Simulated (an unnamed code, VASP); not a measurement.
## ZnO: VASP beside the unnamed code

```
CELL_PARAMETERS angstrom
3.27929 0.00000 0.00000
0.00000 5.29352 0.00000
0.00000 0.00000 5.67990
ATOMIC_POSITIONS crystal
Zn 0.00000 0.00054 0.33333
Zn 0.50000 0.00054 0.83333
Zn 0.50000 0.50054 0.16667
Zn 0.00000 0.50054 0.66667
O 0.00000 0.62146 0.33333
O 0.50000 0.62146 0.83333
O 0.50000 0.12146 0.16667
O 0.00000 0.12146 0.66667
```

Alike in both runs: task single point; functional PBE; k mesh 6 × 4 × 4; occupations gaussian, width 0.1 eV; no spin polarisation.

|  | VASP | unnamed code |
| --- | --- | --- |
| version | VASP 6.6.1 | unnamed code |
| potentials or method | VASP PAW PBE potentials, release 64 (Zn, O) | scalar-relativistic, plane waves, PAW |
| plane-wave cutoff (eV) | 600 | 420 |
| valence electrons in the cell | 72 | 72 |

The unnamed code gave:

| Property | Result |
| --- | --- |
| gap on the k mesh at the Fermi level (eV) | 0.74 |
| least direct gap on the mesh (eV) | 0.74 |
| pressure (GPa) | 0.0 |

**Question.** Estimate VASP's values.

**Answer.** gap on the k mesh at the Fermi level (eV): 0.73; least direct gap on the mesh (eV): 0.73; pressure (GPa): 0.7.

Time and hardware:

- unnamed code: 4.2 s of wall time on 4 threads of an Intel Xeon at 2.7 GHz, started by `dft run input.yaml --threads 4 --pin off --max-ram 10240MiB --backend cpu --events-out ev --progress --plain --runs-dir out`.

Each run was timed once on a host shared with other jobs, which can slow it. A run may also have computed things that aren't shown. The unnamed code was a development build.
